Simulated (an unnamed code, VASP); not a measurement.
Ga3Sb in VASP and in the unnamed code

```
CELL_PARAMETERS angstrom
-1.99545 1.99545 5.39179
1.99545 -1.99545 5.39179
1.99545 1.99545 -5.39179
ATOMIC_POSITIONS crystal
Ga 0.75000 0.25000 0.50000
Ga 0.25000 0.75000 0.50000
Ga 0.50000 0.50000 0.00000
Sb 0.00000 0.00000 0.00000
```

Alike in both runs: functional r2SCAN; k mesh 14 × 14 × 14; occupations gaussian, width 0.1 eV; no spin polarisation.

The unnamed code relaxed the structure, and its values are those at the end. VASP's run is a single point on that final structure, the one shown.

|  | VASP | unnamed code |
| --- | --- | --- |
| version | VASP 6.6.1 | unnamed code |
| potentials or method | VASP PAW PBE potentials, release 64 (Ga_d, Sb) | scalar-relativistic, plane waves, PAW |
| plane-wave cutoff (eV) | 520 | 500 |
| valence electrons in the cell | 44 | 54 |

```csv
,VASP,unnamed code,unnamed code less VASP
gap on the k mesh at the Fermi level (eV),none,none,-
pressure (GPa),0.0,0.0,-0.01
```

VASP's potentials were made for PBE, not for r2SCAN. A gap of «none» marks a metal or a gap that the smearing closes. VASP's potentials hold 44 valence electrons a cell and the unnamed code's 54, so a difference there can come from the potentials and not from the codes.

Spin-orbit coupling is off throughout.

Run times:

- unnamed code: 7.1 min of wall time on 1 thread of an Intel Xeon 6975P-C (Granite Rapids), started by `dft run input.yaml --threads 1 --pin off --max-ram 2560MiB --backend cpu --events-out ev --progress --plain --runs-dir out`.

Each run was timed once on a host shared with other jobs, which can slow it. The unnamed code's time covers its whole relaxation, of 11 steps. The unnamed code was a development build.
